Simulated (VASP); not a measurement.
# Mg2NCl (Cm) in VASP: further runs

Mg2NCl is run at these levels: PBE; tasks: single point.

All numbers are computed with VASP 6.6.1; they aren't measurements. Logs are shortened: lines on timing, memory, paths and dates and some standing lists are left out, and cuts for length are marked.

### Step 1. The cell of the first run

It takes space group Cm (No. 8, monoclinic). Conventional cell: a = 5.753 Å, b = 3.321 Å, c = 6.302 Å, α = 90.00°, β = 107.72°, γ = 90.00°. Within 2.9 Å of Mg (site symmetry m) lie 3 N at 2.17 Å and 3 Cl at 2.61 to 2.73 Å and 3 Mg at 2.79 Å. Mg (site symmetry m) has 3 N at 2.17 Å and 3 Mg at 2.79 Å and 2 Cl at 2.81 Å within 2.9 Å. Within 2.9 Å of N (site symmetry m) lie 6 Mg at 2.17 Å. Within 3.4 Å of Cl (site symmetry m) lie 6 Mg at 2.61 to 2.91 Å and 6 Cl at 3.32 Å.

### Step 2. Single point, PBE

INCAR

```
ALGO     = Normal         # electronic algorithm
EDIFF    = 1E-7           # SCF threshold, eV
ENCUT    = 520            # plane-wave cutoff, eV
GGA      = PE             # functional
ISIF     = 2              # what is computed and relaxed
ISMEAR   = 0              # smearing method
LASPH    = T              # aspherical terms in the spheres
LCHARG   = F              # write CHGCAR
LREAL    = F              # projectors in reciprocal space
LWAVE    = F              # write WAVECAR
NBANDS   = 16             # bands
NELM     = 100            # most SCF steps
PREC     = Accurate       # precision mode
SIGMA    = 0.05           # smearing width, eV
```

KPOINTS

```
k-points
0
Gamma
  9 9 9
```

POSCAR

```
Mg2NCl
1.0
    1.6606666161      0.9587863178      6.0029770000
   -1.6606666161      0.9587863178      6.0029770000
    0.0000000000     -1.9175726357      6.0029770000
Mg N Cl
2 1 1
Direct
    0.2228150000      0.2228150000      0.2228150000
    0.7771850000      0.7771850000      0.7771850000
    0.5000000000      0.5000000000      0.5000000000
   -0.0421806378      0.0120929750      0.0120929750
```

Potentials or basis: VASP PAW PBE potentials, release 64 (Mg, N, Cl).

Launch:

```bash
> cat potpaw_PBE.64/Mg/POTCAR potpaw_PBE.64/N/POTCAR potpaw_PBE.64/Cl/POTCAR > POTCAR
> mpirun -np 1 vasp_std > vasp.out
```

OUTCAR:

```text
EDIFF = 1E-7
   ENCUT = 520
   GGA = PE
   ISIF = 2
   ISMEAR = 0
   LASPH = T
   LREAL = F
   NELM = 100
   PREC = Accurate

 ion  position               nearest neighbor table
   1  0.223  0.223  0.223-   3 2.17   3 2.17   3 2.17   4 2.61   4 2.73   4 2.73   2 2.79   2 2.79
                             2 2.79
   2  0.777  0.777  0.777-   3 2.17   3 2.17   3 2.17   1 2.79   1 2.79   1 2.79   4 2.81   4 2.81
                             4 2.91
   3  0.500  0.500  0.500-   1 2.17   2 2.17   1 2.17   1 2.17   2 2.17   2 2.17
   4  0.958  0.012  0.012-   1 2.61   1 2.73   1 2.73   2 2.81   2 2.81   2 2.91

  LATTYP: Found a trigonal (rhomboedric) cell.
 ALAT       =     6.3018106664
 COS(alpha) =     0.8611121662

  Lattice vectors:

 A1 = (   1.6606666161,   0.9587863178,   6.0029770000)
 A2 = (  -1.6606666161,   0.9587863178,   6.0029770000)
 A3 = (   0.0000000000,  -1.9175726357,   6.0029770000)

Analysis of symmetry for initial positions (statically):
=====================================================================
 Subroutine PRICEL returns:
 Original cell was already a primitive cell.

 Routine SETGRP: Setting up the symmetry group for a
 trigonal (rhombohedral) supercell.

 Subroutine GETGRP returns: Found  2 space group operations
 (whereof  2 operations were pure point group operations)
 out of a pool of 12 trial point group operations.

The static configuration has the point symmetry C_1h.

Analysis of symmetry for dynamics (positions and initial velocities):
=====================================================================
 Subroutine PRICEL returns:
 Original cell was already a primitive cell.

 Routine SETGRP: Setting up the symmetry group for a
 trigonal (rhombohedral) supercell.

 Subroutine GETGRP returns: Found  2 space group operations
 (whereof  2 operations were pure point group operations)
 out of a pool of 12 trial point group operations.

The dynamic configuration has the point symmetry C_1h.

 Subroutine INISYM returns: Found  2 space group operations
 (whereof  2 operations are pure point group operations),
 and found     1 'primitive' translations

----------------------------------------------------------------------------------------

                                     Primitive cell
[... 88 lines left out ...]
   ICHARG =      2    charge: 1-file 2-atom 10-const
   ISPIN  =      1    spin polarized calculation?
   LNONCOLLINEAR =      F non collinear calculations
   LSORBIT =      F    spin-orbit coupling
   LASPH  =      T    aspherical Exc in radial PAW
   ENCUT  =  520.0 eV  38.22 Ry    6.18 a.u.  11.72 11.72 11.72*2*pi/ulx,y,z
   NELM   =    100;   NELMIN=  2; NELMDL= -5     # of ELM steps
   EDIFF  = 0.1E-06   stopping-criterion for ELM
   LREAL  =      F    real-space projection
   EDIFFG = 0.1E-05   stopping-criterion for IOM
   NSW    =      0    number of steps for IOM
   IBRION =     -1    ionic relax: 0-MD 1-quasi-New 2-CG
   NFREE  =      0    steps in history (QN), initial steepest desc. (CG)
   ISIF   =      2    stress and relaxation
   ISYM   =      2    0-nonsym 1-usesym 2-fastsym
   POTIM  = 0.5000    time-step for ionic-motion
   TEBEG  =    0.0;   TEEND  =   0.0 temperature during run
   PSTRESS=    0.0 pullay stress
   NELECT =      16.0000    total number of electrons
   NUPDOWN=      -1.0000    fix difference up-down
   EMIN   =  10.00;   EMAX   =-10.00  energy-range for DOS
   EFERMI =   0.00;   METHOD = LEGACY
   ISMEAR =     0;   SIGMA  =   0.05  broadening in eV -4-tet -1-fermi 0-gaus
   EFERMI_NEDOS =   21; number of points for ismear=-14 and -15
   IALGO  =     38    algorithm
   IMIX   =      4    mixing-type and parameters
     AMIX     =   0.40;   BMIX     =  1.00
     AMIX_MAG =   1.60;   BMIX_MAG =  1.00
  volume/ion in A,a.u.               =      14.34        96.75
  Fermi-wavevector in a.u.,A,eV,Ry     =   1.069730  2.021496 15.569443  1.144322
  Thomas-Fermi vector in A             =   2.205418
   LORBIT       =      0    0 simple, 1 ext, 2 COOP (PROOUT), +10 PAW based schemes
   GGA     = PE    functional components
   LHFCALC =     F    Hartree Fock is set to
   AEXX    =    0.0000 exact exchange contribution
   IVDW    =     0    specifies the selected vdW correction
   LEPSILON=     F    determine dielectric tensor
   LRPA    =     F    only Hartree local field effects (RPA)
 non-spin polarized calculation
 Gauss-broadening in eV      SIGMA  =   0.05
  energy-cutoff  :      520.00
  volume of cell :       57.35
 maximum number of plane-waves:      1564
   NGX = 23   NGY = 23   NGZ = 23

 number of electron      16.0000001 magnetization

 Free energy of the ion-electron system (eV)
  ---------------------------------------------------
  ext. energy  EPLUGINS =         0.00000000
  ---------------------------------------------------
  free energy    TOTEN  =       -17.78308206 eV

  energy without entropy =      -17.78308206  energy(sigma->0) =      -17.78308206

 E-fermi :   4.2742     XC(G=0):  -9.9181

 val. band max:        4.0406590785   @ k =   0.0000   0.0000   0.0000
 cond. band min:       6.2266192450   @ k =   0.0000   0.0000   0.0000
 fundamental gap:      2.1859601665
 Fermi energy:         4.2741845630

 k-point     1 :       0.0000    0.0000    0.0000
  band No.  band energies     occupation
      1     -12.4964      2.00000
      2      -8.6946      2.00000
      3      -2.2327      2.00000
      4       1.6310      2.00000
      5       1.6479      2.00000
      6       3.0225      2.00000
[... 433 lines left out ...]
      3      -1.5859      2.00000
      4      -0.8263      2.00000
      5       0.4729      2.00000
      6       0.6948      2.00000
[... 8 lines left out ...]
     15      14.4597      0.00000
     16      15.6383      0.00000

 [... further k-points ...]
[... 5 lines left out ...]
  --------------------------------------------------------------------------------------
  -------------------------------------------------------------------------------------
  Total       -0.0704815     -0.1023028      0.0280434      0.0275581      0.0486307      0.0842307
  in kB       -1.9690804     -2.8580907      0.7834631      0.7699055      1.3586215      2.3532008
  external PRESSURE =      -1.3479027 kB  Pullay stress =       0.0000000 kB

 VOLUME and BASIS-vectors are now :
 -----------------------------------------------------------------------------
  energy-cutoff  :      520.00
  volume of cell :       57.35
      direct lattice vectors                 reciprocal lattice vectors
     1.660666616  0.958786318  6.002977000     0.301083911  0.173830877  0.055528004
    -1.660666616  0.958786318  6.002977000    -0.301083911  0.173830877  0.055528004
     0.000000000 -1.917572636  6.002977000     0.000000000 -0.347661754  0.055528004

 POSITION                                       TOTAL-FORCE (eV/Angst)
 -----------------------------------------------------------------------------------
      0.00000     -0.00000      4.01266        -0.034197     -0.019744     -0.096052
      0.00000     -0.00000     13.99627         0.007162      0.004135      0.090843
      0.00000     -0.00000      9.00447        -0.033219     -0.019179     -0.346728
      1.57054      0.90675      5.89496         0.060254      0.034788      0.351936
 -----------------------------------------------------------------------------------
    total drift:                               -0.000059     -0.000034     -0.000132

  FREE ENERGIE OF THE ION-ELECTRON SYSTEM (eV)
  ---------------------------------------------------
  free  energy   TOTEN  =       -17.7830820598 eV

  energy  without entropy=      -17.7830820598  energy(sigma->0) =      -17.78308206
```

OSZICAR:

```text
N       E                     dE             d eps       ncg     rms          rms(c)
DAV:   1     0.536633873060E+02    0.53663E+02   -0.65248E+03  6560   0.842E+02
DAV:   2    -0.170592506336E+02   -0.70723E+02   -0.63226E+02  9424   0.160E+02
DAV:   3    -0.214946292218E+02   -0.44354E+01   -0.44151E+01  8312   0.420E+01
DAV:   4    -0.215232136304E+02   -0.28584E-01   -0.28581E-01  8368   0.399E+00
DAV:   5    -0.215235018343E+02   -0.28820E-03   -0.28820E-03  8584   0.397E-01    0.964E+00
DAV:   6    -0.179231484105E+02    0.36004E+01   -0.78377E+00  8768   0.224E+01    0.391E+00
DAV:   7    -0.178997670528E+02    0.23381E-01   -0.10751E+00  7808   0.596E+00    0.298E+00
DAV:   8    -0.178162159731E+02    0.83551E-01   -0.47699E-01  9512   0.452E+00    0.156E+00
DAV:   9    -0.177826465210E+02    0.33569E-01   -0.11513E-01  8192   0.204E+00    0.416E-01
DAV:  10    -0.177835787676E+02   -0.93225E-03   -0.82020E-03  8472   0.599E-01    0.134E-01
DAV:  11    -0.177830769504E+02    0.50182E-03   -0.97737E-04  9592   0.267E-01    0.590E-02
DAV:  12    -0.177830972895E+02   -0.20339E-04   -0.18524E-04  7128   0.857E-02    0.337E-02
DAV:  13    -0.177830821494E+02    0.15140E-04   -0.65243E-05  8896   0.489E-02    0.721E-03
DAV:  14    -0.177830819661E+02    0.18327E-06   -0.34071E-06  7480   0.134E-02    0.189E-03
DAV:  15    -0.177830820866E+02   -0.12054E-06   -0.13467E-07  7456   0.284E-03    0.160E-03
DAV:  16    -0.177830820598E+02    0.26802E-07   -0.75482E-08  4416   0.186E-03
   1 F= -.17783082E+02 E0= -.17783082E+02  d E =-.516165E-13
```

stdout:

```text
POSCAR found type information on POSCAR MgN Cl
 POSCAR found :  3 types and       4 ions
 scaLAPACK will be used
 LDA part: xc-table for (Slater+PW92), standard interpolation
 POSCAR, INCAR and KPOINTS ok, starting setup
 FFT: planning ... GRIDC
 FFT: planning ... GRID_SOFT
 FFT: planning ... GRID
 WAVECAR not read
 entering main loop
```

Run time: 10 min. Hardware: 1 thread of Intel Xeon Platinum 8488C (Sapphire Rapids), shared host; peak memory 0.46 GiB.

What came out:

```yaml
Free_energy: -17.7831 eV
Pressure: -0.1 GPa
Largest_force: 0.359 eV/Å
Band_gap_on_the_k_mesh: 2.19 eV, direct
```

Forces in eV/Å, atoms in the order of the input:
```
Mg  -0.034 -0.020 -0.096
Mg   0.007  0.004  0.091
N   -0.033 -0.019 -0.347
Cl   0.060  0.035  0.352
```

Caveat: the cell differs from its parent crystal (all Cl atoms moved +0.150 Å, as atom 4 towards its neighbour atom 1 (Mg) at 2.764 Å).

### Step 3. Single point, PBE

INCAR

```
  PREC = Accurate
  ENCUT = 520
  EDIFF = 1E-6
  ISMEAR = 0
  SIGMA = 0.05
  LREAL = F
  LASPH = T
  NELM = 100
  ALGO = Normal
  ISIF = 2
  LWAVE = F
  LCHARG = F
  GGA = PE
  NBANDS = 16
```

KPOINTS

```
regular mesh
0
Gamma
  9 9 9
```

Edit POSCAR of step 2 so:

```diff
@@ -11,2 +11,2 @@
     0.5000000000      0.5000000000      0.5000000000
-   -0.0421806378      0.0120929750      0.0120929750
+    0.0562408503     -0.0161239667     -0.0161239667
```

Potentials or basis: VASP PAW PBE potentials, release 64 (Mg, N, Cl).

Launch:

```bash
> cat potpaw_PBE.64/Mg/POTCAR potpaw_PBE.64/N/POTCAR potpaw_PBE.64/Cl/POTCAR > POTCAR
> mpirun -np 1 vasp_std > vasp.out
```

It took 10 min on 1 thread of Intel Xeon Platinum 8488C (Sapphire Rapids), shared host; peak memory 0.46 GiB.

The run converged. Its results:

* Free energy: -17.7649 eV
* Pressure: 0.1 GPa
* Largest force: 0.500 eV/Å
* Band gap on the k mesh: 2.17 eV, direct

Forces on the atoms (eV/Å):
```
Mg  -0.013 -0.007 -0.110
Mg   0.064  0.037  0.136
N    0.044  0.026  0.462
Cl  -0.096 -0.055 -0.487
```

Stress tensor (GPa, compression positive):
```
 0.02  0.14  0.43
 0.14 -0.15  0.25
 0.43  0.25  0.47
```

Levels at points of the mesh, in eV from the valence-band top:
| k point | band 6 | band 7 | band 8 | band 9 | band 10 | band 11 |
| --- | --- | --- | --- | --- | --- | --- |
| (0.00, 0.00, 0.00) | -1.02 | -0.01 | 0.00 | 2.17 | 5.35 | 8.01 |

Caveat: the cell differs from its parent crystal (all Cl atoms moved -0.200 Å, as atom 4 towards its neighbour atom 1 (Mg) at 2.764 Å).
